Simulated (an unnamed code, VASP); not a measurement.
# Two plane-wave programs on CoO

```
Co O
1.0
     1.47058    0.84904    2.36694
    -1.47058    0.84904    2.36694
     0.00000   -1.69808    2.36694
Co O
1 1
Direct
  0.00000 0.00000 0.00000
  0.50000 0.50000 0.50000
```

Alike in both runs: task single point; functional PBE; k mesh 12 × 12 × 12; occupations gaussian, width 0.02 eV; collinear spin; Hubbard terms Co d U = 3.32 eV.

|  | VASP | unnamed code |
| --- | --- | --- |
| version | VASP 6.6.1 | unnamed code |
| potentials or method | VASP PAW PBE potentials, release 64 (Co_sv, O) | scalar-relativistic, plane waves, PAW |
| plane-wave cutoff (eV) | 700 | 420 |
| valence electrons in the cell | 23 | 23 |

```tsv
	VASP	unnamed code	unnamed code less VASP
pressure (GPa)	21.0	30.0	+9.04
traceless stress, the component that is largest in VASP (GPa)	-1.15	0.00	+1.144
net moment per atom (μB)	1.50	1.50	0.000
size of the moment on the site where the two differ most (μB)	2.67	2.57	-0.104
```

Site moments also hang on the region over which each program counts them. The programs project onto different local orbitals, so the same U acts differently, and such runs can settle in different states. The unnamed code's warnings: look outside group, minimisation memory short, stability check not made.
